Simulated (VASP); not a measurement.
Input of a VASP 6.6.1 run:

POSCAR

```
HfO2
1.0
    3.5284518152      0.0000000000      0.0000000000
    0.0000000000      3.5284518152      0.0000000000
    0.0000000000      0.0000000000      5.1031880980
Hf O
2 4
Direct
    0.5000000000      0.5000000000      0.5000000000
    0.0000000000      0.0000000000      0.0000000000
    0.0000000000      0.5000000000      0.7014700957
    0.5000000000      0.0000000000      0.7985299043
    0.5000000000      0.0000000000      0.2985299043
    0.0000000000      0.5000000000      0.2014700957
```

Contents of INCAR.step1:

```
SYSTEM = HfO2
PREC = Accurate
ENCUT = 600
ISMEAR = 0
SIGMA = 0.02
LREAL = .False.
LASPH = .True.
NELM = 100
GGA = PE
ALGO = Normal
EDIFF = 1E-4
LWAVE = .True.
LCHARG = .False.
```

INCAR.step2

```
SYSTEM = HfO2
PREC = Accurate
ENCUT = 600
EDIFF = 1E-6
ISMEAR = 0
SIGMA = 0.02
LREAL = .False.
LASPH = .True.
NELM = 100
ALGO = Normal
ISIF = 3
LWAVE = .False.
LCHARG = .False.
METAGGA = R2SCAN
LMIXTAU = .True.
IBRION = 2
NSW = 70
EDIFFG = -0.008
PSTRESS = 100.0
ISTART = 1
```

The input KPOINTS:

```
Automatic mesh
0
Gamma
  6 6 6
  0 0 0
```

Potentials or basis: VASP PAW PBE potentials, release 64 (Hf_pv, O).

Launch:

```sh
$ cat potpaw_PBE.64/Hf_pv/POTCAR potpaw_PBE.64/O/POTCAR > POTCAR
$ cp INCAR.step1 INCAR
$ mpirun -np 1 vasp_std > vasp.out
$ cp INCAR.step2 INCAR
$ mpirun -np 1 vasp_std > vasp.out
```

**Question.** Estimate the relaxed cell.

**Answer.** a = 3.519 Å, b = 3.519 Å, c = 5.060 Å, α = 90.00°, β = 90.00°, γ = 90.00°.

**Question.** Predict the space group after relaxing (to 0.1 Å).

**Answer.** P4_2/nmc (No. 137).

**Question.** Estimate the relaxed volume.

**Answer.** 10.45 Å³/atom.

Final structure:
```
CELL_PARAMETERS angstrom
3.51931 0.00000 0.00000
0.00000 3.51931 0.00000
0.00000 0.00000 5.06019
ATOMIC_POSITIONS crystal
Hf 0.50000 0.50000 0.50000
Hf 0.00000 0.00000 0.00000
O 0.00000 0.50000 0.70708
O 0.50000 0.00000 0.79292
O 0.50000 0.00000 0.29292
O 0.00000 0.50000 0.20708
```

Caveat: the cell is relaxed towards a set pressure, so the run minimises the enthalpy, not the energy; the PAW data sets were made with another functional, which shifts forces and pressure a little.

The r2SCAN cell relaxation behind this (6 atoms in its input) took 21 min (wall time) on one MPI rank of AMD EPYC 9R45 (Zen 5). The host was shared with other jobs, which can slow a run.
